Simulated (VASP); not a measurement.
# Pb (I4/mmm) in VASP: single point with PBE

Aim: the single point of Pb with PBE.

Everything below comes from runs of VASP 6.6.1. Logs are shortened: lines on timing, memory, paths and dates and some standing lists are left out, and cuts for length are marked.

### Step 1. The cell of the first run

It takes space group I4/mmm (No. 139, tetragonal). Conventional cell: a = 3.160 Å, b = 3.160 Å, c = 2.954 Å, α = 90.00°, β = 90.00°, γ = 90.00°. Within 3.5 Å of Pb (site symmetry 4/mmm) lie 14 Pb at 2.68 to 3.16 Å.

### Step 2. Single point, PBE

File INCAR:

```
  ALGO = Normal
  EDIFF = 1E-7
  ENCUT = 520
  GGA = PE
  ISIF = 2
  ISMEAR = 0
  LASPH = True
  LCHARG = False
  LREAL = False
  LWAVE = False
  NBANDS = 13
  NELM = 60
  PREC = Accurate
  SIGMA = 0.1
```

File KPOINTS:

```
k-points
0
Gamma
  8 8 8
```

File POSCAR:

```
Pb
1.0
   -1.5798850211      1.5798850211      1.4771218122
    1.5798850211     -1.5798850211      1.4771218122
    1.5798850211      1.5798850211     -1.4771218122
Pb
1
Direct
    0.0000000000      0.0000000000      0.0000000000
```

Potentials or basis: VASP PAW PBE potentials, release 64 (Pb_d).

The run is started by

```sh
cat potpaw_PBE.64/Pb_d/POTCAR > POTCAR
mpirun -np 1 vasp_std > vasp.out
```

OUTCAR:

```text
EDIFF = 1E-7
   ENCUT = 520
   GGA = PE
   ISIF = 2
   ISMEAR = 0
   LASPH = True
   LREAL = False
   NELM = 60
   PREC = Accurate

 ion  position               nearest neighbor table
   1  0.000  0.000  0.000-

  LATTYP: Found a body centered tetragonal cell.
 ALAT       =     3.1597700422
 C/A-ratio  =     0.9349552610

  Lattice vectors:

 A1 = (  -1.5798850211,   1.5798850211,   1.4771218122)
 A2 = (   1.5798850211,  -1.5798850211,   1.4771218122)
 A3 = (   1.5798850211,   1.5798850211,  -1.4771218122)

Analysis of symmetry for initial positions (statically):
=====================================================================
 Subroutine PRICEL returns:
 Original cell was already a primitive cell.

 Routine SETGRP: Setting up the symmetry group for a
 body centered tetragonal supercell.

 Subroutine GETGRP returns: Found 16 space group operations
 (whereof 16 operations were pure point group operations)
 out of a pool of 16 trial point group operations.

The static configuration has the point symmetry D_4h.

Analysis of symmetry for dynamics (positions and initial velocities):
=====================================================================
 Subroutine PRICEL returns:
 Original cell was already a primitive cell.

 Routine SETGRP: Setting up the symmetry group for a
 body centered tetragonal supercell.

 Subroutine GETGRP returns: Found 16 space group operations
 (whereof 16 operations were pure point group operations)
 out of a pool of 16 trial point group operations.

The dynamic configuration has the point symmetry D_4h.

 Subroutine INISYM returns: Found 16 space group operations
 (whereof 16 operations are pure point group operations),
 and found     1 'primitive' translations

----------------------------------------------------------------------------------------

                                     Primitive cell

  volume of cell :      14.7478

  direct lattice vectors                    reciprocal lattice vectors
    -1.579885021  1.579885021  1.477121812     0.000000000  0.316478727  0.338496119
     1.579885021 -1.579885021  1.477121812     0.316478727  0.000000000  0.338496119
     1.579885021  1.579885021 -1.477121812     0.316478727  0.316478727  0.000000000

  length of vectors
     2.678425322  2.678425322  2.678425322     0.463398756  0.463398756  0.447568508

  position of ions in fractional coordinates (direct lattice)
     0.000000000  0.000000000  0.000000000

[... 82 lines left out ...]
   ISYM   =      2    0-nonsym 1-usesym 2-fastsym
   POTIM  = 0.5000    time-step for ionic-motion
   TEBEG  =    0.0;   TEEND  =   0.0 temperature during run
   PSTRESS=    0.0 pullay stress
   NELECT =      14.0000    total number of electrons
   NUPDOWN=      -1.0000    fix difference up-down
   EMIN   =  10.00;   EMAX   =-10.00  energy-range for DOS
   EFERMI =   0.00;   METHOD = LEGACY
   ISMEAR =     0;   SIGMA  =   0.10  broadening in eV -4-tet -1-fermi 0-gaus
   EFERMI_NEDOS =   21; number of points for ismear=-14 and -15
   IALGO  =     38    algorithm
   IMIX   =      4    mixing-type and parameters
     AMIX     =   0.40;   BMIX     =  1.00
     AMIX_MAG =   1.60;   BMIX_MAG =  1.00
  volume/ion in A,a.u.               =      14.75        99.52
  Fermi-wavevector in a.u.,A,eV,Ry     =   1.608947  3.040469 35.221547  2.588711
  Thomas-Fermi vector in A             =   2.704735
   LORBIT       =      0    0 simple, 1 ext, 2 COOP (PROOUT), +10 PAW based schemes
   GGA     = PE    functional components
   LHFCALC =     F    Hartree Fock is set to
   AEXX    =    0.0000 exact exchange contribution
   IVDW    =     0    specifies the selected vdW correction
   LEPSILON=     F    determine dielectric tensor
   LRPA    =     F    only Hartree local field effects (RPA)
 non-spin polarized calculation
 Gauss-broadening in eV      SIGMA  =   0.10
  energy-cutoff  :      520.00
  volume of cell :       14.75
 maximum number of plane-waves:       414
   NGX =  9   NGY =  9   NGZ =  9

 number of electron      14.0000002 magnetization

 Free energy of the ion-electron system (eV)
  ---------------------------------------------------
  ext. energy  EPLUGINS =         0.00000000
  ---------------------------------------------------
  free energy    TOTEN  =         1.56298669 eV

  energy without entropy =        1.56630914  energy(sigma->0) =        1.56464792

 E-fermi :  19.5643     XC(G=0): -14.1846

 val. band max:       19.5026471733   @ k =  -0.2500  -0.3750   0.1250
 cond. band min:      19.5884353577   @ k =  -0.2500  -0.2500   0.1250
 fundamental gap:      0.0857881844
 Fermi energy:        19.5642715237

 k-point     1 :       0.0000    0.0000    0.0000
  band No.  band energies     occupation
      1      -0.4382      2.00000
      2      -0.2334      2.00000
      3      -0.1351      2.00000
      4      -0.1351      2.00000
      5       0.9452      2.00000
      6       1.3199      2.00000
      7      29.2732      0.00000
      8      29.2732      0.00000
      9      30.7676      0.00000
     10      35.4105      0.00000
     11      35.4105      0.00000
     12      37.3960      0.00000
     13      37.8257      0.00000
[... 354 lines left out ...]
  band No.  band energies     occupation
      1      -0.8160      2.00000
      2      -0.6707      2.00000
      3       1.1261      2.00000
      4       1.2359      2.00000
      5       1.3728      2.00000
      6      11.8135      2.00000
      7      12.3628      2.00000
      8      20.4434      0.00000
      9      21.8221      0.00000
     10      34.6083      0.00000
     11      37.1545      0.00000
     12      37.8014      0.00000
     13      42.6261      0.00000

 [... further k-points ...]

------------------------ aborting loop because EDIFF is reached ----------------------------------------

  FORCE on cell =-STRESS in cart. coord.  units (eV):
  Direction    XX          YY          ZZ          XY          YZ          ZX
  --------------------------------------------------------------------------------------
  -------------------------------------------------------------------------------------
  Total       18.5110757     18.5110757     18.8087741      0.0000000      0.0000000     -0.0000000
  in kB     2011.0134405   2011.0134405   2043.3549190      0.0000000      0.0000000     -0.0000000
  external PRESSURE =    2021.7939333 kB  Pullay stress =       0.0000000 kB

 VOLUME and BASIS-vectors are now :
 -----------------------------------------------------------------------------
  energy-cutoff  :      520.00
  volume of cell :       14.75
      direct lattice vectors                 reciprocal lattice vectors
    -1.579885021  1.579885021  1.477121812     0.000000000  0.316478727  0.338496119
     1.579885021 -1.579885021  1.477121812     0.316478727  0.000000000  0.338496119
     1.579885021  1.579885021 -1.477121812     0.316478727  0.316478727  0.000000000

 POSITION                                       TOTAL-FORCE (eV/Angst)
 -----------------------------------------------------------------------------------
      0.00000      0.00000      0.00000        -0.000000      0.000000      0.000000
 -----------------------------------------------------------------------------------
    total drift:                                0.000000     -0.000000      0.000000

  FREE ENERGIE OF THE ION-ELECTRON SYSTEM (eV)
  ---------------------------------------------------
  free  energy   TOTEN  =         1.5629866946 eV

  energy  without entropy=        1.5663091440  energy(sigma->0) =        1.56464792
```

OSZICAR:

```text
N       E                     dE             d eps       ncg     rms          rms(c)
DAV:   1     0.108761812003E+03    0.10876E+03   -0.72242E+03  1584   0.161E+03
DAV:   2     0.553848651241E+01   -0.10322E+03   -0.99341E+02  1664   0.347E+02
DAV:   3     0.146425152219E+01   -0.40742E+01   -0.40443E+01  1912   0.737E+01
DAV:   4     0.139930264554E+01   -0.64949E-01   -0.64924E-01  1820   0.861E+00
DAV:   5     0.139754314177E+01   -0.17595E-02   -0.17595E-02  1965   0.141E+00    0.227E+00
DAV:   6     0.150636229071E+01    0.10882E+00   -0.36828E-02  2348   0.514E+00    0.119E+00
DAV:   7     0.156051651376E+01    0.54154E-01   -0.27775E-02  2384   0.398E+00    0.149E-01
DAV:   8     0.156297095952E+01    0.24544E-02   -0.18293E-03  1985   0.788E-01    0.177E-02
DAV:   9     0.156297335580E+01    0.23963E-05   -0.34576E-05  2135   0.989E-02    0.121E-02
DAV:  10     0.156298637160E+01    0.13016E-04   -0.25129E-06  2050   0.269E-02    0.823E-04
DAV:  11     0.156298650612E+01    0.13452E-06   -0.56960E-08  1220   0.476E-03    0.399E-04
DAV:  12     0.156298669367E+01    0.18754E-06   -0.19245E-08  1042   0.172E-03    0.754E-05
DAV:  13     0.156298669456E+01    0.88789E-09   -0.50697E-09   862   0.132E-03
   1 F= 0.15629867E+01 E0= 0.15646479E+01  d E =-.332245E-02
```

stdout:

```text
POSCAR found type information on POSCAR Pb
 POSCAR found :  1 types and       1 ions
 scaLAPACK will be used
 LDA part: xc-table for (Slater+PW92), standard interpolation
 POSCAR, INCAR and KPOINTS ok, starting setup
 FFT: planning ... GRIDC
 FFT: planning ... GRID_SOFT
 FFT: planning ... GRID
 WAVECAR not read
 entering main loop
```

It took 9.4 s on 1 thread of Intel Xeon Platinum 8488C (Sapphire Rapids), shared host; peak memory 0.13 GiB.

What came out:

* Free energy: 1.5630 eV
* Pressure: 202.2 GPa
* Band gap on the k mesh: zero (band 7 reaches 29.27 eV, above the bottom of band 8 at 15.75 eV)

Stress tensor (GPa, compression positive):
```
201.10   0.00   0.00
  0.00 201.10   0.00
  0.00   0.00 204.34
```

Levels at points of the mesh, in eV from the Fermi level:
```tsv
k point	band 4	band 5	band 6	band 7	band 8	band 9	band 10	band 11
(0.00, 0.00, 0.00)	-19.70	-18.62	-18.24	9.71	9.71	11.20	15.85	15.85
(0.50, 0.00, 0.00)	-18.17	-17.40	-9.25	-8.03	4.98	5.23	12.80	13.21
(0.50, 0.50, 0.00)	-18.43	-17.46	-9.62	-8.85	6.21	6.90	14.58	14.85
(0.50, 0.50, 0.50)	-17.69	-17.57	-2.86	-2.86	-0.71	-0.66	5.60	7.25
```

Caveat: the k points lie up to 0.36 Å⁻¹ apart; spin-orbit coupling is left out, which moves the levels of the heavy elements.
